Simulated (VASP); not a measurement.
A run of VASP 6.6.1:

File INCAR:

```
  PREC = Accurate
  ENCUT = 520
  EDIFF = 1E-7
  ISMEAR = -1
  SIGMA = 0.05
  LREAL = False
  LASPH = True
  NELM = 150
  ALGO = Normal
  ISIF = 2
  LWAVE = False
  LCHARG = False
  LNONCOLLINEAR = True
  MAGMOM = 0 0 0 0 0 0 0 0 0 0 0 0 0 0 0
  LORBIT = 11
  LSORBIT = True
  GGA_COMPAT = False
  LORBMOM = True
  LMAXMIX = 6
  GGA = PS
  NBANDS = 55
```

KPOINTS

```
Automatic mesh
0
Gamma
  8 8 5
```

POSCAR

```
La2O3
1.0
    3.9307778780      0.0000000000      0.0000000000
   -1.9653889390      3.4041534990      0.0000000000
    0.0000000000      0.0000000000      6.1119535200
La O
2 3
Direct
    0.3333333333      0.6666666667      0.2462356800
    0.6666666667      0.3333333333      0.7537643200
    0.0000000000      0.0000000000      0.0000000000
    0.3333333333      0.6666666667      0.6458906500
    0.6666666667      0.3333333333      0.3541093500
```

Potentials or basis: VASP PAW PBE potentials, release 64 (La, O).

The run is started by

```bash
$ cat potpaw_PBE.64/La/POTCAR potpaw_PBE.64/O/POTCAR > POTCAR
$ mpirun -np 1 vasp_ncl > vasp.out
```

Hardware: 1 thread of Intel(R) Xeon(R) Platinum 8488C (Sapphire Rapids), with other jobs on the host.

Q: Estimate the wall time of this run.

A: Wall time 23 min on 1 thread of Intel(R) Xeon(R) Platinum 8488C (Sapphire Rapids) (shared host), peak memory 0.55 GiB. Counts: scf iterations 21, k points 40.
